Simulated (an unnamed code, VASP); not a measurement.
# Two plane-wave programs on AgCl

```xyz
2
Lattice="0.0000 2.7350 2.7350 2.7350 0.0000 2.7350 2.7350 2.7350 0.0000" Properties=species:S:1:pos:R:3 pbc="T T T"
Ag    0.0000    0.0000    0.0000
Cl    2.7350    2.7350    2.7350
```

Alike in both runs: functional PBE; k mesh 9 × 9 × 9; occupations fermi-dirac, width 0.02 eV; no spin polarisation.

The unnamed code relaxed the structure, and its values are those at the end. VASP's run is a single point on that final structure, the one shown.

|  | VASP | unnamed code |
| --- | --- | --- |
| version | VASP 6.6.1 | unnamed code |
| potentials or method | VASP PAW PBE potentials, release 64 (Ag, Cl) | plane-wave PAW, scalar-relativistic |
| plane-wave cutoff (eV) | 520 | 420 |
| valence electrons in the cell | 18 | 26 |

```tsv
	VASP	unnamed code	unnamed code less VASP
gap on the k mesh at the Fermi level (eV)	0.95	0.95	+0.003
pressure (GPa)	3.8	3.9	+0.16
```

VASP's potentials hold 18 valence electrons a cell and the unnamed code's 26, so a difference there can come from the potentials and not from the codes. The unnamed code's warnings: stress scf threshold loose.

How long it took:

- unnamed code: 2.6 s of wall time on 1 thread of an Arm Neoverse V2, started by `dft run input.yaml --threads 1 --pin off --max-ram 3072MiB --backend cpu --events-out ev --progress --plain --runs-dir out`.

Each time is that of a single run on a shared host, so it is rough. The unnamed code's time covers its whole relaxation. The unnamed code was a development build. These times show the scale of the cost.
